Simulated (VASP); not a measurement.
# AlN in VASP: further runs

The runs below take AlN through single point, with r2SCAN.

All numbers are computed with VASP 6.6.1; they aren't measurements. Logs are shortened: lines on timing, memory, paths and dates and some standing lists are left out, and cuts for length are marked.

**1. The cell of the first run**

The cell holds a slab with vacuum, 2 atoms: a = 3.260 Å, b = 3.260 Å, c = 28.000 Å, α = 90.00°, β = 90.00°, γ = 120.00°.

**2. Single point, r2SCAN**

Input file POSCAR:

```
AlN
1.0
    3.2600000000      0.0000000000      0.0000000000
   -1.6300000000      2.8232428163      0.0000000000
    0.0000000000      0.0000000000     28.0000000000
Al N
1 1
Direct
    0.3333333333      0.6666666667      0.5101964286
    0.6666666667      0.3333333333      0.4898035714
```

Input file INCAR.step1:

```
SYSTEM = AlN
ALGO = Normal
DIPOL = 0.5 0.5 0.500
EDIFF = 1E-5
ENCUT = 580
GGA = PE
GGA_COMPAT = .False.
IDIPOL = 3
ISMEAR = 0
LASPH = .True.
LCHARG = .False.
LDIPOL = .True.
LREAL = .False.
LWAVE = .True.
NBANDS = 11
NELM = 120
NELMDL = -8
PREC = Accurate
SIGMA = 0.02
```

Input file INCAR.step2:

```
SYSTEM = AlN
ALGO = Normal
DIPOL = 0.5 0.5 0.500
EDIFF = 1E-6
ENCUT = 580
GGA_COMPAT = .False.
IDIPOL = 3
ISIF = 2
ISMEAR = 0
ISTART = 1
LASPH = .True.
LCHARG = .True.
LDIPOL = .True.
LELF = .True.
LMIXTAU = .True.
LREAL = .False.
LVACPOTAV = .True.
LVHAR = .True.
LWAVE = .False.
METAGGA = R2SCAN
NBANDS = 11
NELM = 120
PREC = Accurate
SIGMA = 0.02
```

Input file KPOINTS:

```
k-points
0
Gamma
  9 9 1
  0 0 0
```

Potentials or basis: VASP PAW PBE potentials, release 64 (Al, N).

Started as:

```
> cat potpaw_PBE.64/Al/POTCAR potpaw_PBE.64/N/POTCAR > POTCAR
> cp INCAR.step1 INCAR
> mpirun -np 1 vasp_std > vasp.out
> cp INCAR.step2 INCAR
> mpirun -np 1 vasp_std > vasp.out
```

OUTCAR:

```text
SYSTEM = AlN
   EDIFF = 1E-6
   ENCUT = 580
   ISIF = 2
   ISMEAR = 0
   ISTART = 1
   LASPH = .True.
   LREAL = .False.
   METAGGA = R2SCAN
   NELM = 120
   PREC = Accurate

 ion  position               nearest neighbor table
   1  0.333  0.667  0.510-   2 1.97   2 1.97   2 1.97
   2  0.667  0.333  0.490-   1 1.97   1 1.97   1 1.97

  LATTYP: Found a hexagonal cell.
 ALAT       =     3.2600000000
 C/A-ratio  =     8.5889570552

  Lattice vectors:

 A1 = (   3.2600000000,   0.0000000000,   0.0000000000)
 A2 = (  -1.6300000000,   2.8232428163,   0.0000000000)
 A3 = (   0.0000000000,   0.0000000000,  28.0000000000)

Analysis of symmetry for initial positions (statically):
=====================================================================
 Subroutine PRICEL returns:
 Original cell was already a primitive cell.

 Routine SETGRP: Setting up the symmetry group for a
 hexagonal supercell.

 Subroutine GETGRP returns: Found  6 space group operations
 (whereof  6 operations were pure point group operations)
 out of a pool of 24 trial point group operations.

The static configuration has the point symmetry C_3v.

Analysis of symmetry for dynamics (positions and initial velocities):
=====================================================================
 Subroutine PRICEL returns:
 Original cell was already a primitive cell.

 Routine SETGRP: Setting up the symmetry group for a
 hexagonal supercell.

 Subroutine GETGRP returns: Found  6 space group operations
 (whereof  6 operations were pure point group operations)
 out of a pool of 24 trial point group operations.

The dynamic configuration has the point symmetry C_3v.

 Subroutine INISYM returns: Found  6 space group operations
 (whereof  6 operations are pure point group operations),
 and found     1 'primitive' translations

----------------------------------------------------------------------------------------

                                     Primitive cell

  volume of cell :     257.7056

  direct lattice vectors                    reciprocal lattice vectors
     3.260000000  0.000000000  0.000000000     0.306748466  0.177101310  0.000000000
    -1.630000000  2.823242816  0.000000000     0.000000000  0.354202619  0.000000000
     0.000000000  0.000000000 28.000000000     0.000000000  0.000000000  0.035714286

  length of vectors
     3.260000000  3.260000000 28.000000000     0.354202619  0.354202619  0.035714286

  position of ions in fractional coordinates (direct lattice)
     0.333333333  0.666666667  0.510196429
     0.666666667  0.333333333  0.489803571

  ion indices of the primitive-cell ions
   primitive index   ion index
                 1           1
                 2           2

----------------------------------------------------------------------------------------

 KPOINTS: k-points

Automatic generation of k-mesh.
 Grid dimensions read from file:
 generate k-points for:    9    9    1

 Generating k-lattice:

  Cartesian coordinates                     Fractional coordinates (reciprocal lattice)
     0.034083163  0.019677923  0.000000000     0.111111111  0.000000000  0.000000000
     0.000000000  0.039355847  0.000000000     0.000000000  0.111111111  0.000000000
     0.000000000  0.000000000  0.035714286     0.000000000  0.000000000  1.000000000

  Length of vectors
     0.039355847  0.039355847  0.035714286

  Shift w.r.t. Gamma in fractional coordinates (k-lattice)
     0.000000000  0.000000000  0.000000000

 Subroutine IBZKPT returns following result:
 ===========================================

 Found     12 irreducible k-points:

 Following reciprocal coordinates:
            Coordinates               Weight
  0.000000  0.000000  0.000000      1.000000
  0.111111  0.000000  0.000000      6.000000
  0.222222  0.000000  0.000000      6.000000
  0.333333 -0.000000  0.000000      6.000000
  0.444444  0.000000  0.000000      6.000000
  0.111111  0.111111  0.000000      6.000000
  0.222222  0.111111  0.000000     12.000000
  0.333333  0.111111  0.000000     12.000000
  0.444444  0.111111  0.000000      6.000000
  0.222222  0.222222  0.000000      6.000000
  0.333333  0.222222  0.000000     12.000000
  0.333333  0.333333  0.000000      2.000000
   k-points           NKPTS =     12   k-points in BZ     NKDIM =     12   number of bands    NBANDS=     11
   number of dos      NEDOS =    301   number of ions     NIONS =      2
   total plane-waves  NPLWV = 175616
   dimension x,y,z NGX =    28 NGY =   28 NGZ =  224
   dimension x,y,z NGXF=    56 NGYF=   56 NGZF=  448
   ions per type =               1   1
   NGX,Y,Z   is equivalent  to a cutoff of  14.28, 14.28, 13.30 a.u.
   NGXF,Y,Z  is equivalent  to a cutoff of  28.56, 28.56, 26.60 a.u.
 SYSTEM =  AlN
   PREC   = accura    normal or accurate (medium, high low for compatibility)
   ISTART =      1    job   : 0-new  1-cont  2-samecut
   ICHARG =      0    charge: 1-file 2-atom 10-const
   ISPIN  =      1    spin polarized calculation?
   LNONCOLLINEAR =      F non collinear calculations
   LSORBIT =      F    spin-orbit coupling
   LASPH  =      T    aspherical Exc in radial PAW
   ENCUT  =  580.0 eV  42.63 Ry    6.53 a.u.   6.40  6.40 54.98*2*pi/ulx,y,z
   NELM   =    120;   NELMIN=  2; NELMDL=  0     # of ELM steps
   EDIFF  = 0.1E-05   stopping-criterion for ELM
   LREAL  =      F    real-space projection
   EDIFFG = 0.1E-04   stopping-criterion for IOM
   NSW    =      0    number of steps for IOM
   IBRION =     -1    ionic relax: 0-MD 1-quasi-New 2-CG
   NFREE  =      0    steps in history (QN), initial steepest desc. (CG)
   ISIF   =      2    stress and relaxation
   ISYM   =      2    0-nonsym 1-usesym 2-fastsym
   POTIM  = 0.5000    time-step for ionic-motion
   TEBEG  =    0.0;   TEEND  =   0.0 temperature during run
   PSTRESS=    0.0 pullay stress
   NELECT =       8.0000    total number of electrons
   NUPDOWN=      -1.0000    fix difference up-down
   EMIN   =  10.00;   EMAX   =-10.00  energy-range for DOS
   EFERMI =   0.00;   METHOD = LEGACY
   ISMEAR =     0;   SIGMA  =   0.02  broadening in eV -4-tet -1-fermi 0-gaus
   EFERMI_NEDOS =   21; number of points for ismear=-14 and -15
   IALGO  =     38    algorithm
   IMIX   =      4    mixing-type and parameters
     AMIX     =   0.40;   BMIX     =  1.00
     AMIX_MAG =   1.60;   BMIX_MAG =  1.00
  volume/ion in A,a.u.               =     128.85       869.54
  Fermi-wavevector in a.u.,A,eV,Ry     =   0.514514  0.972290  3.601792  0.264724
  Thomas-Fermi vector in A             =   1.529510
   LORBIT       =      0    0 simple, 1 ext, 2 COOP (PROOUT), +10 PAW based schemes
   METAGGA = R2SCAN    functional components
   LHFCALC =     F    Hartree Fock is set to
   AEXX    =    0.0000 exact exchange contribution
   IVDW    =     0    specifies the selected vdW correction
   LEPSILON=     F    determine dielectric tensor
   LRPA    =     F    only Hartree local field effects (RPA)
 non-spin polarized calculation
 Gauss-broadening in eV      SIGMA  =   0.02
  energy-cutoff  :      580.00
  volume of cell :      257.71
 maximum number of plane-waves:      8227
 NGX is ok and might be reduce to    28
   NGX = 13   NGY = 13   NGZ =109

 number of electron       8.0000000 magnetization

 dipolmoment           0.000000      0.000000     -0.162799 electrons x Angstroem

 Free energy of the ion-electron system (eV)
  ---------------------------------------------------
  ext. energy  EPLUGINS =         0.00000000
  ---------------------------------------------------
  free energy    TOTEN  =       -16.64064241 eV

  energy without entropy =      -16.64064241  energy(sigma->0) =      -16.64064241

 E-fermi :  -4.8067     XC(G=0):  -1.4916

 val. band max:       -4.9627695338   @ k =   0.3333   0.3333   0.0000
 cond. band min:      -2.9944820973   @ k =   0.0000   0.0000   0.0000
 fundamental gap:      1.9682874365
 Fermi energy:        -4.8066755369

 k-point     1 :       0.0000    0.0000    0.0000
  band No.  band energies     occupation
      1     -18.6962      2.00000
      2      -7.5983      2.00000
      3      -5.0727      2.00000
      4      -5.0727      2.00000
      5      -2.9945      0.00000
      6      -0.5428      0.00000
      7      -0.0424      0.00000
      8       0.8089      0.00000
      9       1.8051      0.00000
     10       2.6401      0.00000
     11       2.7581      0.00000

 k-point     2 :       0.1111    0.0000    0.0000
  band No.  band energies     occupation
      1     -18.5873      2.00000
      2      -7.4735      2.00000
      3      -5.6598      2.00000
      4      -5.1774      2.00000
      5      -2.7310      0.00000
      6      -0.2919      0.00000
      7       0.2204      0.00000
      8       1.0931      0.00000
      9       2.1033      0.00000
     10       2.8282      0.00000
     11       3.0152      0.00000

 k-point     3 :       0.2222    0.0000    0.0000
  band No.  band energies     occupation
      1     -18.2922      2.00000
      2      -7.4768      2.00000
      3      -6.4003      2.00000
      4      -5.4260      2.00000
      5      -2.2530      0.00000
      6       0.4119      0.00000
      7       0.9355      0.00000
      8       1.8365      0.00000
      9       2.7542      0.00000
     10       3.2366      0.00000
     11       3.6585      0.00000
[... 99 lines left out ...]
 k-point    11 :       0.3333    0.2222    0.0000
  band No.  band energies     occupation
      1     -17.5210      2.00000
      2      -8.6291      2.00000
      3      -7.1198      2.00000
      4      -5.1336      2.00000
      5      -1.1387      0.00000
      6       1.2732      0.00000
      7       3.4613      0.00000
      8       4.0158      0.00000
      9       4.4950      0.00000
     10       5.2035      0.00000
     11       5.4423      0.00000

 k-point    12 :       0.3333    0.3333    0.0000
  band No.  band energies     occupation
      1     -17.4455      2.00000
      2      -8.2885      2.00000
      3      -7.8203      2.00000
      4      -4.9628      2.00000
      5      -0.8679      0.00000
      6       1.1031      0.00000
      7       3.2464      0.00000
      8       5.5937      0.00000
      9       5.6092      0.00000
     10       5.7308      0.00000
     11       5.8238      0.00000

------------------------ aborting loop because EDIFF is reached ----------------------------------------

  FORCE on cell =-STRESS in cart. coord.  units (eV):
  Direction    XX          YY          ZZ          XY          YZ          ZX
  --------------------------------------------------------------------------------------
  -------------------------------------------------------------------------------------
  Total       -5.0233328     -5.0233328     -2.2337231      0.0000000      0.0000000     -0.0000000
  in kB      -31.2304811    -31.2304811    -13.8872436      0.0000000      0.0000000     -0.0000000
  external PRESSURE =     -25.4494019 kB  Pullay stress =       0.0000000 kB

 VOLUME and BASIS-vectors are now :
 -----------------------------------------------------------------------------
  energy-cutoff  :      580.00
  volume of cell :      257.71
      direct lattice vectors                 reciprocal lattice vectors
     3.260000000  0.000000000  0.000000000     0.306748466  0.177101310  0.000000000
    -1.630000000  2.823242816  0.000000000     0.000000000  0.354202619  0.000000000
     0.000000000  0.000000000 28.000000000     0.000000000  0.000000000  0.035714286

 POSITION                                       TOTAL-FORCE (eV/Angst)
 -----------------------------------------------------------------------------------
     -0.00000      1.88216     14.28550        -0.000000      0.000000     -3.917287
      1.63000      0.94108     13.71450         0.000000      0.000000      3.917287
 -----------------------------------------------------------------------------------
    total drift:                               -0.000001      0.000001     -0.000028

  FREE ENERGIE OF THE ION-ELECTRON SYSTEM (eV)
  ---------------------------------------------------
  free  energy   TOTEN  =       -16.6406424081 eV

  energy  without entropy=      -16.6406424081  energy(sigma->0) =      -16.64064241

 vacuum level on the upper side and lower side of the slab        -0.615         2.586
```

Wall time 4.4 min (1 thread of Intel Xeon 8481C, shared host); peak memory 0.46 GiB.

What came out:

| Property | Result |
| --- | --- |
| Free energy | -16.6406 eV |
| Largest force | 3.917 eV/Å |
| Band gap on the k mesh | 1.97 eV (least direct gap 2.08 eV) |

Forces on the atoms (eV/Å):
```
Al   0.000  0.000 -3.917
N    0.000  0.000  3.917
```

Levels at points of the mesh, in eV from the valence-band top:
| k point | band 1 | band 2 | band 3 | band 4 | band 5 | band 6 | band 7 | band 8 |
| --- | --- | --- | --- | --- | --- | --- | --- | --- |
| (0.00, 0.00, 0.00) | -13.73 | -2.64 | -0.11 | -0.11 | 1.97 | 4.42 | 4.92 | 5.77 |

Caveat: the PAW data sets were made with another functional, which shifts forces and pressure a little.

**3. Single point, r2SCAN**

This run uses another cell than the first one.

Input file POSCAR:

```
AlN
1.0
    2.9600000000      0.0000000000      0.0000000000
   -1.4800000000      2.5634351952      0.0000000000
    0.0000000000      0.0000000000     28.0000000000
Al N
1 1
Direct
    0.3333333333      0.6666666667      0.5127500000
    0.6666666667      0.3333333333      0.4872500000
```

Input file INCAR.step1:

```
ALGO     = Normal         # electronic algorithm
DIPOL    = 0.5 0.5 0.500
EDIFF    = 1E-5           # SCF threshold, eV
ENCUT    = 580            # plane-wave cutoff, eV
GGA      = PE             # functional
GGA_COMPAT= F            
IDIPOL   = 3            
ISMEAR   = 0              # smearing method
LASPH    = T              # aspherical terms in the spheres
LCHARG   = F              # write CHGCAR
LDIPOL   = T            
LREAL    = F              # projectors in reciprocal space
LWAVE    = T              # write WAVECAR
NBANDS   = 11             # bands
NELM     = 120            # most SCF steps
NELMDL   = -8           
PREC     = Accurate       # precision mode
SIGMA    = 0.02           # smearing width, eV
```

Input file INCAR.step2:

```
ALGO     = Normal         # electronic algorithm
DIPOL    = 0.5 0.5 0.500
EDIFF    = 1E-6           # SCF threshold, eV
ENCUT    = 580            # plane-wave cutoff, eV
GGA_COMPAT= F            
IDIPOL   = 3            
ISIF     = 2              # what is computed and relaxed
ISMEAR   = 0              # smearing method
ISTART   = 1            
LASPH    = T              # aspherical terms in the spheres
LCHARG   = F              # write CHGCAR
LDIPOL   = T            
LMIXTAU  = T            
LREAL    = F              # projectors in reciprocal space
LWAVE    = F              # write WAVECAR
METAGGA  = R2SCAN         # meta-GGA
NBANDS   = 11             # bands
NELM     = 120            # most SCF steps
PREC     = Accurate       # precision mode
SIGMA    = 0.02           # smearing width, eV
```

Input file KPOINTS:

```
k-points
0
Gamma
  9 9 1
```

Potentials or basis: VASP PAW PBE potentials, release 64 (Al, N).

Started as:

```
> cat potpaw_PBE.64/Al/POTCAR potpaw_PBE.64/N/POTCAR > POTCAR
> cp INCAR.step1 INCAR
> mpirun -np 1 vasp_std > vasp.out
> cp INCAR.step2 INCAR
> mpirun -np 1 vasp_std > vasp.out
```

Wall time 3.4 min (1 thread of Intel Xeon 8481C, shared host); peak memory 0.4 GiB.

The run converged. Its results:

```
Free energy            : -16.3305 eV
Largest force          : 4.440 eV/Å
Band gap on the k mesh : 0.68 eV
```

Forces in eV/Å, atoms in the order of the input:
```
Al   0.000  0.000 -4.440
N    0.000  0.000  4.440
```

Levels at points of the mesh, in eV from the valence-band top:
```
           k point  band 1  band 2  band 3  band 4  band 5  band 6  band 7  band 8
(0.00, 0.00, 0.00)  -15.10   -4.35    0.00    0.00    0.68    3.31    3.86    4.84
```

Caveat: semilocal functionals underestimate gaps, and a narrow one can read as zero; the PAW data sets were made with another functional, which shifts forces and pressure a little.
